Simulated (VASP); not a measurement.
A run of VASP 6.6.1 is set up as follows.

INCAR

```
  PREC = Accurate
  ENCUT = 520
  EDIFF = 1E-6
  ISMEAR = -1
  SIGMA = 0.05
  LREAL = False
  LASPH = True
  NELM = 120
  ALGO = Normal
  ISIF = 2
  LWAVE = False
  LCHARG = True
  GGA = PS
  IVDW = 13
  LELF = True
  LVHAR = True
  NBANDS = 51
  ISYM = 0
  GGA_COMPAT = False
```

The input KPOINTS:

```
Automatic mesh
0
Gamma
  1 1 1
  0.25 0.25 0.25
```

POSCAR

```
Ba2CaSnO6
1.0
    8.2443890000      0.0000000000      0.0000000000
    0.0000000000      4.1221940000      0.0000000000
    0.0000000000      0.0000000000      4.1221940000
Ba Ca Sn O
2 1 1 6
Direct
    0.9914380000      0.9881140000      0.9974170000
    0.5015640000      0.9970940000      0.0064540000
    0.2429030000      0.5190860000      0.5028840000
    0.7542600000      0.4938410000      0.5001190000
    0.2503550000      0.4871990000      0.9887230000
    0.7548110000      0.4950610000      0.0010180000
    0.9936480000      0.5114770000      0.5129550000
    0.4936710000      0.5018870000      0.4858170000
    0.2515960000      0.9996880000      0.5103390000
    0.7421200000      0.9807660000      0.5206830000
```

Potentials or basis: VASP PAW PBE potentials, release 64 (Ba_sv, Ca_sv, Sn_d, O).

Launch:

```console
$ cat potpaw_PBE.64/Ba_sv/POTCAR potpaw_PBE.64/Ca_sv/POTCAR potpaw_PBE.64/Sn_d/POTCAR potpaw_PBE.64/O/POTCAR > POTCAR
$ mpirun -np 1 vasp_std > vasp.out
```

(1) Estimate the largest force.

(2) Predict the dispersion energy per atom.

(3) What does it give for the band gap on the k mesh?

## Answers

(1) 3.651 eV/Å.

(2) -0.129 eV.

(3) 0.05 eV.

Caveat: the k points lie up to 0.76 Å⁻¹ apart; the PAW data sets were made with another functional, which shifts forces and pressure a little; spin-orbit coupling is left out, which moves the levels of the heavy elements.

Time and hardware: the PBEsol+D4 single point behind this (10 atoms in its input) took 68 s of wall time on one MPI rank of Intel Xeon 8481C. The host was shared with other jobs, which can slow a run.
